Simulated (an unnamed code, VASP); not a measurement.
# Two plane-wave programs on Ge

The input INCAR:

```
SYSTEM = Ge
ALGO     = Normal         ! electronic algorithm
EDIFF    = 1E-6           ! SCF threshold, eV
ENCUT    = 520            ! plane-wave cutoff, eV
ISIF     = 2              ! what is computed and relaxed
ISMEAR   = -1             ! smearing method
LASPH    = .TRUE.         ! aspherical terms in the spheres
LCHARG   = .TRUE.         ! write CHGCAR
LELF     = .TRUE.         ! ELF
LREAL    = .FALSE.        ! projectors in reciprocal space
LVHAR    = .TRUE.       
LWAVE    = .FALSE.        ! write WAVECAR
NBANDS   = 21             ! bands
NELM     = 100            ! most SCF steps
PREC     = Accurate       ! precision mode
SIGMA    = 0.05           ! smearing width, eV
```

File KPOINTS:

```
k-points
0
G
  2 2 2
  0 0 0
```

The input POSCAR:

```
Ge
1.0
    0.0000000000      2.8147752533      2.8147752533
    2.8147752533      0.0000000000      2.8147752533
    2.8147752533      2.8147752533      0.0000000000
Ge
2
Direct
    0.5000000000      0.5000000000      0.5000000000
    0.7500000000      0.7500000000      0.7500000000
```

Input for the unnamed code:

```yaml
crystal:
  lattice:
    - [0.0, 2.8147752533, 2.8147752533]
    - [2.8147752533, 0.0, 2.8147752533]
    - [2.8147752533, 2.8147752533, 0.0]
  atoms:
    - { symbol: Ge, position: [0.5, 0.5, 0.5] }
    - { symbol: Ge, position: [0.75, 0.75, 0.75] }
hamiltonian:
  xc: lda
  pseudopotentials:
    kind: paw
    paw:
      Ge: "pseudopotentials/Ge.paw"
basis:
  ecutwfc: 420
  fft_grid_basis: typed
kpoints:
  mp_grid: { grid: [2, 2, 2], shift: [0, 0, 0] }
magnetization:
  spin_polarized: false
scf:
  occupations: { method: fermi_dirac, width: 0.05 }
  lower_state_search: "off"
output:
  stress: true
```

Alike in both runs: task single point; functional LDA; k mesh 2 × 2 × 2; occupations fermi-dirac, width 0.05 eV; no spin polarisation.

```csv
,VASP,unnamed code
version,VASP 6.6.1,unnamed code
potentials or method,"VASP PAW LDA potentials, release 64 (Ge_d), cutoff 520 eV","plane waves (420 eV) with PAW, scalar-relativistic"
valence electrons in the cell,28,28
```

```tsv
	VASP	unnamed code	unnamed code less VASP
pressure (GPa)	11.4	12.6	+1.19
```

LDA's correlation is that of Perdew and Zunger in VASP and of Perdew and Wang (1992) in the unnamed code.

The k mesh is coarse, so the values compare programs but aren't converged.

Run times:

|  | unnamed code | VASP |
| --- | --- | --- |
| wall time | 0.37 s | not given |
| run on | 2 threads | 1 core |
| processor | Arm Neoverse V1 | Intel Xeon 8259CL |
| launch command | `dft run input.yaml --threads 2 --pin off --max-ram 5120MiB --backend cpu --events-out ev --progress --plain --runs-dir out` | `mpirun -np 1 vasp_std > vasp.out` |

Each run was timed once on a host shared with other jobs, which can slow it. A time includes anything else that the run computed. The unnamed code was a development build.
